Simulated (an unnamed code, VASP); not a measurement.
Si in VASP and in the unnamed code

```
CELL_PARAMETERS angstrom
-3.22146 3.22146 2.04850
3.22146 -3.22146 2.04850
3.22146 3.22146 -2.04850
ATOMIC_POSITIONS crystal
Si 0.17880 0.17880 0.35760
Si 0.82120 0.82120 0.64240
Si 0.17880 0.82120 0.00000
Si 0.82120 0.17880 0.00000
```

Alike in both runs: task single point; functional LDA; k mesh 12 × 12 × 12; occupations gaussian, width 0.03 eV; no spin polarisation.

```csv
,VASP,unnamed code
version,VASP 6.6.1,unnamed code
potentials or method,"VASP PAW LDA potentials, release 64 (Si)","scalar-relativistic, plane waves, PAW"
plane-wave cutoff (eV),520,420
valence electrons in the cell,16,16
```

```tsv
	VASP	unnamed code	unnamed code less VASP
gap on the k mesh at the Fermi level (eV)	none	none	-
pressure (GPa)	-1.3	-1.4	-0.03
traceless stress, the component that is largest in VASP (GPa)	-10.35	-10.30	+0.051
rms of the force components (eV/Å)	0.633	0.629	-0.0040
```

LDA's correlation is that of Perdew and Zunger in VASP and of Perdew and Wang (1992) in the unnamed code. Atom by atom the forces differ by 0.004 eV/Å (rms over components). A gap of «none» marks a metal or a gap that the smearing closes.

Time and hardware:

- unnamed code: 21 s of wall time on 1 thread of an Intel Xeon at 2.5 GHz (Skylake/Cascade Lake), started by `dft run input.yaml --threads 1 --pin off --max-ram 2560MiB --backend cpu --events-out ev --progress --plain --runs-dir out`.

Each run was timed once on a shared host, so it is rough. A time includes anything else that the run computed. The unnamed code was a development build.
